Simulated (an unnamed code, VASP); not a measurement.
## Two plane-wave programs on WS

Contents of INCAR:

```
  ALGO = Normal
  EDIFF = 1E-6
  ENCUT = 520
  GGA = PS
  ISIF = 2
  ISMEAR = 0
  ISPIN = 2
  LASPH = True
  LCHARG = False
  LMAXMIX = 4
  LORBIT = 11
  LREAL = False
  LWAVE = False
  MAGMOM = 2.5 0
  NBANDS = 21
  NELM = 150
  PREC = Accurate
  SIGMA = 0.1
```

The input KPOINTS:

```
k-points
0
Gamma
  14 14 14
```

POSCAR

```
WS
1.0
    0.0000000000      2.6398533320      2.6398533320
    2.6398533320      0.0000000000      2.6398533320
    2.6398533320      2.6398533320      0.0000000000
W S
1 1
Direct
    0.0000000000      0.0000000000      0.0000000000
    0.2500000000      0.2500000000      0.2500000000
```

Input for the unnamed code:

```yaml
crystal:
  lattice:
    - [0.0, 2.639853332, 2.639853332]
    - [2.639853332, 0.0, 2.639853332]
    - [2.639853332, 2.639853332, 0.0]
  atoms:
    - { symbol: W, position: [0.0, 0.0, 0.0], spin: 2.5 }
    - { symbol: S, position: [0.25, 0.25, 0.25] }
basis:
  ecutwfc: 420
kpoints:
  mp_grid: { grid: [14, 14, 14] }
hamiltonian:
  xc: pbesol
scf:
  occupations: { method: gaussian, width: 0.1 }
  lower_state_search: "off"
output:
  forces: true
  stress: true
  eigenvalues: true
  populations: true
magnetization:
  spin_polarized: true
```

Alike in both runs: task single point; functional PBEsol; k mesh 14 × 14 × 14; occupations gaussian, width 0.1 eV; collinear spin.

|  | VASP | unnamed code |
| --- | --- | --- |
| version | VASP 6.6.1 | unnamed code |
| potentials or method | VASP PAW PBE potentials, release 64 (W_sv, S) | scalar-relativistic, plane waves, PAW |
| plane-wave cutoff (eV) | 520 | 420 |
| valence electrons in the cell | 20 | 20 |

|  | VASP | unnamed code | unnamed code less VASP |
| --- | --- | --- | --- |
| gap on the k mesh at the Fermi level (eV) | none | none | - |
| pressure (GPa) | 0.4 | 0.0 | -0.43 |
| net moment per atom (μB) | 0.00 | 0.00 | 0.000 |

VASP's potentials were made for PBE, not for PBEsol. A gap of «none» marks a metal or a gap that the smearing closes. The unnamed code's warnings: seeded moment not kept.

Spin-orbit coupling is off throughout.

How long it took:

|  | unnamed code | VASP |
| --- | --- | --- |
| wall time | 10 s | not given |
| run on | 1 thread | 1 core |
| processor | Intel Xeon 6975P-C (Granite Rapids) | Intel Xeon 6975P-C (Granite Rapids) |
| launch command | `dft run input.yaml --threads 1 --pin off --max-ram 2560MiB --backend cpu --events-out ev --progress --plain --runs-dir out` | `mpirun -np 1 vasp_std > vasp.out` |

Each time is that of a single run on a host shared with other jobs, which can slow it. A run may also have computed things that aren't shown. The unnamed code was a development build. These times show the scale of the cost.
